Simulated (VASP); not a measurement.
Write the native input for VASP 6.6.1 that does the following.

```yaml
Task: single point
Functional: PBE
Dispersion: D3(BJ)
Potentials_or_basis: VASP PAW PBE potentials, release 64 (Cr_pv, I)
Cutoff: 520 eV
k_mesh: 6 × 6 × 6
Occupations: gaussian, width 0.05 eV
Spin: no spin polarisation
Dipole_correction: no
Further_INCAR_settings: ALGO = Normal; EDIFF = 1e-07; NBANDS = 43
```

The structure of CrI3 lies in POSCAR:

```
CrI3
1.0
    3.2641077527      1.8845334897      6.2463194506
   -3.2641077527      1.8845334897      6.2463194506
    0.0000000000     -3.7690669794      6.2463194506
Cr I
2 6
Direct
    0.1669447488      0.1669447488      0.1669447488
    0.8330552512      0.8330552512      0.8330552512
    0.7570044513      0.0793177007      0.4180786233
    0.4180786233      0.7570044513      0.0793177007
    0.0793177007      0.4180786233      0.7570044513
    0.5819213767      0.2429955487      0.9206822993
    0.9206822993      0.5819213767      0.2429955487
    0.2429955487      0.9206822993      0.5819213767
```

These files were run (other wordings do the same):

INCAR

```
SYSTEM = CrI3
PREC     = Accurate       ! precision mode
ENCUT    = 520            ! plane-wave cutoff, eV
EDIFF    = 1E-7           ! SCF threshold, eV
ISMEAR   = 0              ! smearing method
SIGMA    = 0.05           ! smearing width, eV
LREAL    = .False.        ! projectors in reciprocal space
LASPH    = .True.         ! aspherical terms in the spheres
NELM     = 80             ! most SCF steps
ALGO     = Normal         ! electronic algorithm
ISIF     = 2              ! what is computed and relaxed
LWAVE    = .False.        ! write WAVECAR
LCHARG   = .False.        ! write CHGCAR
GGA      = PE             ! functional
IVDW     = 12             ! dispersion correction
NBANDS   = 43             ! bands
```

KPOINTS

```
regular mesh
0
Gamma
  6 6 6
  0 0 0
```

Potentials or basis: VASP PAW PBE potentials, release 64 (Cr_pv, I).

Launch:

```bash
$ cat potpaw_PBE.64/Cr_pv/POTCAR potpaw_PBE.64/I/POTCAR > POTCAR
$ mpirun -np 1 vasp_std > vasp.out
```

It gave:

```yaml
Pressure: 0.7 GPa
Largest_force: 0.011 eV/Å
Band_gap_on_the_k_mesh: zero (bands 33 and 34 overlap by 0.20 eV)
Dispersion_energy_per_atom: -0.427 eV
```

Caveat: spin-orbit coupling is left out, which moves the levels of the heavy elements; the run has no spin polarisation; semilocal functionals often make such compounds metallic where correlation or magnetic order opens a gap, which also shifts bond lengths.

Wall time 19 min on 1 thread of Intel Xeon 8259CL, with other jobs on the host, peak memory 0.56 GiB.
